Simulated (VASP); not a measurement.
Crystal: Ca3Mg.

```xyz
4
Lattice="3.8199 0.0000 0.0000 -1.9100 3.3082 0.0000 0.0000 0.0000 11.9443" Properties=species:S:1:pos:R:3 pbc="T T T"
Ca    1.9100    1.1027    0.0000
Ca    0.0000    0.0000    3.2486
Ca    0.0000    0.0000    8.6956
Mg    1.9100    1.1027    5.9721
```

- Program: VASP 6.6.1
- Task: relaxation of cell and atoms
- Functional: LDA
- Potentials or basis: VASP PAW LDA potentials, release 64 (Ca_sv, Mg)
- Cutoff: 600 eV
- k mesh: 12 × 12 × 4
- Occupations: gaussian, width 0.1 eV
- Spin: no spin polarisation

At the start: pressure -1.8 GPa; volume 37.73 Å³/atom.

How do energy, volume and symmetry change on relaxing?

Over 11 steps the energy falls by 21.0 meV/atom and the volume is 34.20 Å³/atom (-9.4 %); space group P-6m2 (No. 187, to 0.1 Å) before and after.

The path:
```
step  energy change (eV)  largest force (eV/Å)  pressure (GPa)  volume (Å³)
   1              0.0000                0.0289           -1.80       150.94
   2             -0.0721                0.0080           -0.70       141.89
   3             -0.0826                0.0296           -0.07       137.52
   4             -0.0826                0.0317            0.00       137.12
   5             -0.0832                0.0278            0.00       137.04
   6             -0.0837                0.0191            0.01       136.83
   7             -0.0837                0.0213            0.01       136.87
   8             -0.0838                0.0158            0.01       136.92
   9             -0.0838                0.0046           -0.02       137.07
  10             -0.0838                0.0004           -0.04       137.10
  11             -0.0839                0.0024            0.01       136.80
```

Final structure:
```
CELL_PARAMETERS angstrom
3.68804 0.00000 0.00000
-1.84402 3.19394 0.00000
0.00000 0.00000 11.61335
ATOMIC_POSITIONS crystal
Ca 0.66667 0.33333 0.00000
Ca 0.00000 0.00000 0.27090
Ca 0.00000 0.00000 0.72910
Mg 0.66667 0.33333 0.50000
```

Cost: the LDA cell relaxation behind this (4 atoms in its input) took 12 min of wall time on one MPI rank of Intel Xeon 6975P-C (Granite Rapids). The command was `mpirun -np 1 vasp_std > vasp.out`. The host was shared with other jobs, which can slow a run.
